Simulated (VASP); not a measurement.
**Cd: single point with PBEsol**

The system is Cd.

```
Cd
1.0
     2.96891    0.00000    0.00000
    -1.48445    2.57115    0.00000
     0.00000    0.00000    5.59886
Cd
2
Direct
  0.33333 0.66667 0.25000
  0.66667 0.33333 0.75000
```

```yaml
Program: VASP 6.6.1
Task: single point
Functional: PBEsol
Potentials_or_basis: VASP PAW PBE potentials, release 64 (Cd)
Cutoff: 520 eV
k_mesh: 14 × 14 × 7
Occupations: fermi-dirac, width 0.05 eV
Spin: no spin polarisation
Dipole_correction: no
Further_INCAR_settings: ALGO = Normal; EDIFF = 1e-06; NBANDS = 19
```

The pressure is -0.5 GPa and the band gap on the k mesh is zero (bands 12 and 13 overlap by 4.33 eV).

Stress tensor (GPa, compression positive):
```
-0.29  0.00  0.00
 0.00 -0.29  0.00
 0.00  0.00 -1.04
```

Levels at points of the mesh, in eV from the Fermi level:
```
           k point  band 8  band 9  band 10  band 11  band 12  band 13  band 14  band 15  band 16  band 17
(0.00, 0.00, 0.00)   -8.69   -8.69    -8.43    -8.43    -3.13    -3.04    10.59    14.48    14.95    14.95
(0.50, 0.00, 0.00)   -8.46   -8.16    -8.14    -2.40    -1.87     1.97     3.00     3.20     5.26     8.39
```

Run time: 35 s on 1 thread of Intel(R) Xeon(R) 6975P-C (Granite Rapids), on a shared host, peak memory 0.2 GiB.

Caveat: the PAW data sets were made with another functional, which shifts forces and pressure a little.
